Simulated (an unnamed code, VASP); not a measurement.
**PbS: VASP beside the unnamed code**

```
CELL_PARAMETERS angstrom
2.24504 1.29617 3.66821
-2.24504 1.29617 3.66821
0.00000 -2.59235 3.66821
ATOMIC_POSITIONS crystal
Pb 0.98057 0.98057 0.98057
S 0.47504 0.47504 0.47504
```

Alike in both runs: task single point; functional PBE; k mesh 9 × 9 × 9; occupations gaussian, width 0.05 eV; no spin polarisation.

|  | VASP | unnamed code |
| --- | --- | --- |
| version | VASP 6.6.1 | unnamed code |
| potentials or method | VASP PAW PBE potentials, release 64 (Pb_d, S) | scalar-relativistic, plane waves, PAW |
| plane-wave cutoff (eV) | 520 | 420 |
| valence electrons in the cell | 20 | 20 |

```tsv
	VASP	unnamed code	unnamed code less VASP
pressure (GPa)	-6.1	-6.1	+0.06
rms of the force components (eV/Å)	0.038	0.038	+0.0002
```

Atom by atom the forces differ by 0.000 eV/Å (rms over components).

Neither program's run includes spin-orbit coupling.

Time and hardware:

- unnamed code: 13 s of wall time on 1 thread of an Intel Xeon Platinum 8488C (Sapphire Rapids), started by `dft run input.yaml --threads 1 --pin off --max-ram 2560MiB --backend cpu --events-out ev --progress --plain --runs-dir out`.

Each time is that of a single run on a host shared with other jobs, which can slow it. A time includes anything else that the run computed. The unnamed code was a development build.
